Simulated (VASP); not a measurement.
# AsP: single point with PBE

AsP, a sheet with vacuum:

```
P As
1.0
     3.46037    0.00000    0.00000
    -1.73019    2.99677    0.00000
     0.00000    0.00000   26.22726
P As
1 1
Direct
  0.00000 0.00000 0.27999
  0.33333 0.66667 0.33006
```

The cell was generated, and may not be a known phase.

| Item | Value |
| --- | --- |
| Program | VASP 6.6.1 |
| Task | single point |
| Functional | PBE |
| Potentials or basis | VASP PAW PBE potentials, release 64 (P, As) |
| Cutoff | 520 eV |
| k mesh | 12 × 12 × 1 |
| Occupations | gaussian, width 0.02 eV |
| Spin | no spin polarisation |

The largest force is 0.084 eV/Å and the band gap on the k mesh is 1.88 eV (least direct gap 2.18 eV).

Forces on the atoms (eV/Å):
```
P    0.000  0.000 -0.084
As   0.000  0.000  0.084
```

Levels at points of the mesh, in eV from the valence-band top:
| k point | band 1 | band 2 | band 3 | band 4 | band 5 | band 6 | band 7 | band 8 | band 9 | band 10 |
| --- | --- | --- | --- | --- | --- | --- | --- | --- | --- | --- |
| (0.00, 0.00, 0.00) | -13.60 | -6.56 | -0.33 | 0.00 | 0.00 | 2.73 | 3.79 | 3.79 | 5.12 | 5.66 |
| (0.50, 0.00, 0.00) | -10.90 | -8.80 | -3.18 | -1.97 | -1.34 | 2.12 | 3.49 | 4.99 | 6.52 | 8.95 |

Wall time 54 s on 1 thread of Intel(R) Xeon(R) 6975P-C (Granite Rapids), on a shared host, peak memory 0.41 GiB.
